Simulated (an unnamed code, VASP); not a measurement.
**One calculation of TiN, two programs**

Contents of POSCAR:

```
TiN
1.0
    0.0000000000      2.1206234500      2.1206234500
    2.1206234500      0.0000000000      2.1206234500
    2.1206234500      2.1206234500      0.0000000000
Ti N
1 1
Direct
    0.0000000000      0.0000000000      0.0000000000
    0.5000000000      0.5000000000      0.5000000000
```

File INCAR.step1:

```
PREC     = Accurate       # precision mode
ENCUT    = 520            # plane-wave cutoff, eV
ISMEAR   = 0              # smearing method
SIGMA    = 0.1            # smearing width, eV
LREAL    = F              # projectors in reciprocal space
LASPH    = T              # aspherical terms in the spheres
NELM     = 100            # most SCF steps
NBANDS   = 16             # bands
GGA      = PE             # functional
ALGO     = Normal         # electronic algorithm
EDIFF    = 1E-4           # SCF threshold, eV
LWAVE    = T              # write WAVECAR
LCHARG   = F              # write CHGCAR
```

The input INCAR.step2:

```
PREC     = Accurate       # precision mode
ENCUT    = 520            # plane-wave cutoff, eV
EDIFF    = 1E-6           # SCF threshold, eV
ISMEAR   = 0              # smearing method
SIGMA    = 0.1            # smearing width, eV
LREAL    = F              # projectors in reciprocal space
LASPH    = T              # aspherical terms in the spheres
NELM     = 100            # most SCF steps
ALGO     = Normal         # electronic algorithm
ISIF     = 2              # what is computed and relaxed
LWAVE    = F              # write WAVECAR
LCHARG   = F              # write CHGCAR
METAGGA  = R2SCAN         # meta-GGA
LMIXTAU  = T            
NBANDS   = 16             # bands
ISTART   = 1
```

The input KPOINTS:

```
Automatic mesh
0
Gamma
  8 8 8
```

Input for the unnamed code:

```yaml
crystal:
  lattice:
    - [0.0, 2.12062345, 2.12062345]
    - [2.12062345, 0.0, 2.12062345]
    - [2.12062345, 2.12062345, 0.0]
  atoms:
    - { symbol: Ti, position: [0.0, 0.0, 0.0] }
    - { symbol: "N", position: [0.5, 0.5, 0.5] }
basis:
  ecutwfc: 500
kpoints:
  mp_grid: { grid: [8, 8, 8] }
hamiltonian:
  xc: r2scan
  pseudopotentials: { kind: paw, paw: { folder: soft_1 } }
scf:
  occupations: { method: gaussian, width: 0.1 }
output:
  forces: true
  stress: true
  eigenvalues: true
```

Alike in both runs: task single point; functional r2SCAN; k mesh 8 × 8 × 8; occupations gaussian, width 0.1 eV; no spin polarisation.

|  | VASP | unnamed code |
| --- | --- | --- |
| version | VASP 6.6.1 | unnamed code |
| potentials or method | VASP PAW PBE potentials, release 64 (Ti_sv, N) | scalar-relativistic, plane waves, PAW |
| plane-wave cutoff (eV) | 520 | 500 |
| valence electrons in the cell | 17 | 17 |

|  | VASP | unnamed code | unnamed code less VASP |
| --- | --- | --- | --- |
| gap on the k mesh at the Fermi level (eV) | none | none | - |
| pressure (GPa) | -0.1 | -1.4 | -1.32 |

VASP's potentials were made for PBE, not for r2SCAN. A gap of «none» marks a metal or a gap that the smearing closes.

Run times:

- unnamed code: 0.49 s of wall time on 4 threads of an Intel Xeon Platinum 8488C (Sapphire Rapids), started by `dft run input.yaml --threads 4 --pin off --max-ram 10240MiB --backend cpu --events-out ev --progress --plain --runs-dir out`.

Each run was timed once on a shared host, so it is rough. A run may also have computed things that aren't shown. The unnamed code was a development build. These times show the scale of the cost.
